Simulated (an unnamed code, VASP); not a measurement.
**Two plane-wave programs on Si8O**

```
Si O
1.0
     3.81552    0.00000    0.00000
     0.00000    6.31294    0.00000
     0.00000    0.00000   21.33187
Si O
8 1
Direct
  0.00000 0.93690 0.18751
  0.00000 0.56310 0.18751
  0.50000 0.43690 0.23915
  0.50000 0.06310 0.23915
  0.50000 0.93327 0.34304
  0.50000 0.56673 0.34304
  0.00000 0.42663 0.38590
  0.00000 0.07337 0.38590
  0.33333 0.42663 0.48903
```

Alike in both runs: task single point; functional PBE; dispersion D3(BJ); k mesh 7 × 4 × 1; occupations gaussian, width 0.05 eV; collinear spin.

|  | VASP | unnamed code |
| --- | --- | --- |
| version | VASP 6.6.1 | unnamed code |
| potentials or method | VASP PAW PBE potentials, release 64 (Si, O) | scalar-relativistic, plane waves, PAW |
| plane-wave cutoff (eV) | 520 | 420 |
| valence electrons in the cell | 38 | 38 |

The unnamed code gave:

| Item | Value |
| --- | --- |
| gap on the k mesh at the Fermi level (eV) | none |
| rms of the force components (eV/Å) | 0.672 |
| net moment per atom (μB) | 0.15 |
| size of the moment on the site where the two differ most (μB) | 1.20 |

Task: Which values does VASP return?

Result: gap on the k mesh at the Fermi level (eV): none; rms of the force components (eV/Å): 0.650; net moment per atom (μB): 0.14; size of the moment on the site where the two differ most (μB): 1.02.

Site moments also hang on the region over which each program counts them. Atom by atom the forces differ by 0.045 eV/Å (rms over components). A gap of «none» marks a metal or a gap that the smearing closes.

Cost of the runs:

- unnamed code: 124 s of wall time on 1 thread of an Arm Neoverse V1, started by `dft run input.yaml --threads 1 --pin off --max-ram 3072MiB --backend cpu --events-out ev --progress --plain --runs-dir out`.

Each run was timed once on a shared host, so it is rough. A run may also have computed things that aren't shown. The unnamed code was a development build. These times show the scale of the cost.
